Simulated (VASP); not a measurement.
Crystal: FeO.

```xyz
2
Lattice="0.0000 2.3819 2.3819 2.3819 0.0000 2.3819 2.3819 2.3819 0.0000" Properties=species:S:1:pos:R:3 pbc="T T T"
Fe    0.0000    0.0000    0.0000
O     1.1909    1.1909    1.1909
```

Base run:

| Property | Result |
| --- | --- |
| Program | VASP 6.6.1 |
| Functional | LDA |
| Potentials or basis | VASP PAW LDA potentials, release 64 (Fe, O) |
| Cutoff | 600 eV |
| k mesh | 7 × 7 × 7 |
| Occupations | gaussian, width 0.05 eV |
| Spin | collinear spin, ferromagnetic start |
| Starting moments | [3.74, 0.28] μB |
| Fixed moment | 4 μB |
| Hubbard terms | Fe d U = 3.0 eV, J = 0.7 eV |

Its results: pressure -21.4 GPa; site moments Fe +3.70; O +0.24 μB.

Question: After a change of settings the same cell gave: pressure -28.1 GPa; site moments Fe +2.98; O +0.03 μB. Which change was it?
A. fixed moment from 4 μB to none; moments at the start from [3.74, 0.28] to [4.0, 0.0]
B. fixed moment from 4 μB to 3.6 μB; moments at the start from [3.74, 0.28] to [3.38, 0.13]
C. fixed moment from 4 μB to 3 μB; moments at the start from [3.74, 0.28] to [2.9, 0.01]

Answer: C.

Caveats: the cell stands under tension; the total moment is fixed, so each spin has its own Fermi level and the state may be an excited one; a cell with one magnetic atom can't hold antiferromagnetic order, which such compounds often take.

Timing: 4 timed runs behind this (LDA+U single point; inputs of 2 atoms) took 22 to 33 s of wall time each, on one MPI rank of Intel Xeon Platinum 8259CL (Skylake/Cascade Lake). Launch command: `mpirun -np 1 vasp_std > vasp.out`. The hosts were shared with other jobs.
